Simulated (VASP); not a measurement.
Runs of VASP 6.6.1 on Li. Symmetry: Im-3m, No. 229, cubic system. The conventional cell has a = 3.434 Å, b = 3.434 Å, c = 3.434 Å, α = 90.00°, β = 90.00°, γ = 90.00°. Li (site symmetry m-3m) has 14 Li at 2.97 to 3.43 Å within 3.9 Å. 

| level | k mesh | cutoff (eV) | grid for exact exchange (PRECFOCK) | share of exact exchange | screening parameter | gap on the mesh (eV) | pressure (GPa) |
| --- | --- | --- | --- | --- | --- | --- | --- |
| HSE06 | 6 × 6 × 6 | 650 | Normal | 0.25 | 0.2079 1/Å | none | (a) |
| PBE | 6 × 6 × 6 | 750 | - | - | - | none | -0.1 |
| PBE | 10 × 10 × 10 | 750 | - | - | - | none | -0.1 |
| PBE | 8 × 8 × 8 | 750 | - | - | - | none | -0.2 |

Alike in all rows: task single point; potentials or basis VASP PAW PBE potentials, release 64 (Li_sv); no spin polarisation; cell as given; smearing gaussian 0.1 eV.

Estimate the missing entries.

(a) 0.0.

Caveats: the PAW data sets were made with another functional, which shifts forces and pressure a little (at least some runs).

A gap of «none» marks levels without a gap at the run's occupations.

Wall time of the runs with 2 atoms in the input: PBE single point (3 runs), 7.3 to 17 s each; HSE06 single point, 5.8 min. They ran on one MPI rank of Intel Xeon 8481C. Launch command: `mpirun -np 1 vasp_std > vasp.out`. Each time covers all that its run computed. The hosts were shared, so the times are rough.
